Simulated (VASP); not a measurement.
Write the native input for VASP 6.6.1 that does the following.

```
Task                    : single point
Functional              : PBEsol
Potentials or basis     : VASP PAW PBE potentials, release 64 (Ac, I)
Cutoff                  : 520 eV
k mesh                  : 8 × 8 × 8
Occupations             : gaussian, width 0.05 eV
Spin                    : no spin polarisation
Dipole correction       : no
k mesh for the DOS      : 12 × 12 × 12
Occupations for the DOS : tetrahedron
Further INCAR settings  : ALGO = Normal; EDIFF = 1e-07
```

Crystal: AcI2.

```
Ac I
1.0
     0.00000    3.93103    3.93103
     3.93103    0.00000    3.93103
     3.93103    3.93103    0.00000
Ac I
1 2
Direct
  0.00000 0.00000 0.00000
  0.25000 0.25000 0.25000
  0.75000 0.75000 0.75000
```

The input as run:

POSCAR

```
AcI2
1.0
    0.0000000000      3.9310299836      3.9310299836
    3.9310299836      0.0000000000      3.9310299836
    3.9310299836      3.9310299836      0.0000000000
Ac I
1 2
Direct
    0.0000000000      0.0000000000      0.0000000000
    0.2500000000      0.2500000000      0.2500000000
    0.7500000000      0.7500000000      0.7500000000
```

INCAR.step1

```
PREC = Accurate
ENCUT = 520
EDIFF = 1E-7
ISMEAR = 0
SIGMA = 0.05
LREAL = False
LASPH = True
NELM = 100
ALGO = Normal
ISIF = 2
LWAVE = False
LCHARG = True
LMAXMIX = 6
GGA = PS
NBANDS = 20
```

KPOINTS.step1

```
regular mesh
0
Gamma
  8 8 8
```

INCAR.step2

```
PREC = Accurate
ENCUT = 520
EDIFF = 1E-7
ISMEAR = -5
SIGMA = 0.05
LREAL = False
LASPH = True
NELM = 100
ALGO = Normal
ISIF = 2
LWAVE = False
LCHARG = False
LMAXMIX = 6
GGA = PS
LORBIT = 11
NEDOS = 2001
ICHARG = 11
```

KPOINTS.step2

```
regular mesh
0
Gamma
  12 12 12
```

Potentials or basis: VASP PAW PBE potentials, release 64 (Ac, I).

The run is started by

```sh
$ cat potpaw_PBE.64/Ac/POTCAR potpaw_PBE.64/I/POTCAR > POTCAR
$ cp INCAR.step1 INCAR
$ cp KPOINTS.step1 KPOINTS
$ mpirun -np 1 vasp_std > vasp.out
$ cp INCAR.step2 INCAR
$ cp KPOINTS.step2 KPOINTS
$ mpirun -np 1 vasp_std > vasp.out
```

Results of the run:

| Item | Value |
| --- | --- |
| Valence electrons inside the program's atomic spheres | Ac 8.28; I 4.33 |

Caveat: an odd number of electrons without spin polarisation forces a metal; a magnetic or distorted state may lie lower.

Run time: 2.9 min on 1 thread of Intel(R) Xeon(R) 6975P-C (Granite Rapids), with other jobs on the host, peak memory 0.36 GiB.
